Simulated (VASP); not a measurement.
Write the native input for VASP 6.6.1 that does the following.

- Task: relaxation of cell and atoms
- Functional: PBE
- Potentials or basis: VASP PAW PBE potentials, release 64 (Hf_pv, B)
- Cutoff: 500 eV
- k mesh: 6 × 6 × 4
- Occupations: gaussian, width 0.1 eV
- Spin: no spin polarisation
- Dipole correction: no
- Further INCAR settings: ALGO = Normal; EDIFF = 1e-07; IBRION = 2; EDIFFG = -0.04; NSW = 90; ISIF = 3

The structure of HfB lies in POSCAR:

```
HfB
1.0
    3.3709729134      0.0000000000      0.0000000000
   -1.6854864567      2.9193481785      0.0000000000
    0.0000000000      0.0000000000      4.8156759945
Hf B
2 2
Direct
    0.0000000000      0.0000000000      0.0000000000
    0.0000000000      0.0000000000      0.5000000000
    0.3333333333      0.6666666667      0.2500000000
    0.6666666667      0.3333333333      0.7500000000
```

The input as run:

INCAR

```
SYSTEM = HfB
PREC = Accurate ; ENCUT = 500
EDIFF = 1E-7 ; ISMEAR = 0
SIGMA = 0.1 ; LREAL = .False.
LASPH = .True. ; NELM = 120
ALGO = Normal ; ISIF = 3
LWAVE = .False. ; LCHARG = .False.
GGA = PE ; IBRION = 2
NSW = 90 ; EDIFFG = -0.04
GGA_COMPAT = .False. ; NELMIN = 4
```

KPOINTS

```
Automatic mesh
0
Gamma
  6 6 4
  0 0 0
```

Potentials or basis: VASP PAW PBE potentials, release 64 (Hf_pv, B).

Launch:

```bash
$ cat potpaw_PBE.64/Hf_pv/POTCAR potpaw_PBE.64/B/POTCAR > POTCAR
$ mpirun -np 1 vasp_std > vasp.out
```

Results of the run:

The relaxed volume is 14.83 Å³/atom, the relaxed cell is a = 3.342 Å, b = 3.342 Å, c = 6.130 Å, α = 90.00°, β = 90.00°, γ = 120.00° and the space group after relaxing (to 0.05 Å) is P6_3/mmc (No. 194). The energy gained by relaxing is 934.7 meV/atom. The ionic steps are 8. The pressure after relaxing is 0.0 GPa. The band gap on the k mesh is zero (band 13 reaches 6.67 eV, above the bottom of band 14 at 3.14 eV).

Caveat: the volume moved by over 15 % at a fixed basis, so the end points are rough; spin-orbit coupling is left out, which moves the levels of the heavy elements.

Wall time 60 s on 1 thread of Intel(R) Xeon(R) 6975P-C (Granite Rapids), on a shared host, peak memory 0.17 GiB.
